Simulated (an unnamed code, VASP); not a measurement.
# KBe2Br in VASP and in the unnamed code

```xyz
4
Lattice="2.6580 -3.9942 0.0000 2.6580 3.9942 0.0000 0.0000 0.0000 4.3048" Properties=species:S:1:pos:R:3 pbc="T T T"
K     0.0000    0.0000    0.0000
Be    1.3290    1.9971    0.0000
Be    1.3290   -1.9971    0.0000
Br    2.6580    0.0000    2.1524
```

Alike in both runs: task relaxation of cell and atoms; functional PBE; k mesh 4 × 4 × 4; occupations gaussian, width 0.1 eV; no spin polarisation.

|  | VASP | unnamed code |
| --- | --- | --- |
| version | VASP 6.6.1 | unnamed code |
| potentials or method | VASP PAW PBE potentials, release 64 (K_sv, Be, Br), cutoff 600 eV | scalar-relativistic, plane waves, PAW |
| valence electrons in the cell | 20 | 20 |

VASP gave:

```
gap on the k mesh at the Fermi level, each at its own relaxed structure (eV) : none
relaxed volume (Å³/atom)                                                     : 33.62
relaxed cell length with the largest relative difference (Å)                 : 7.071
```

**Question.** Which values does the unnamed code return?

**Answer.** gap on the k mesh at the Fermi level, each at its own relaxed structure (eV): none; relaxed volume (Å³/atom): 32.91; relaxed cell length with the largest relative difference (Å): 6.940.

A gap of «none» marks a metal or a gap that the smearing closes.

The k mesh is coarse, so the values compare programs but aren't converged. Noted on VASP's run: the volume moved by over 15 %.

How long it took:

|  | VASP | unnamed code |
| --- | --- | --- |
| wall time | not given | 32 s |
| run on | 1 core | 1 thread |
| processor | Intel Xeon 8259CL | Arm Neoverse V2 |
| launch command | `mpirun -np 1 vasp_std > vasp.out` | `dft run input.yaml --threads 1 --pin off --max-ram 2048MiB --backend cpu --events-out ev --progress --plain --runs-dir out` |

Each time is that of a single run on a shared host, so it is rough. The unnamed code's time covers its whole relaxation, of 17 steps. The unnamed code was a development build. These times show the scale of the cost.
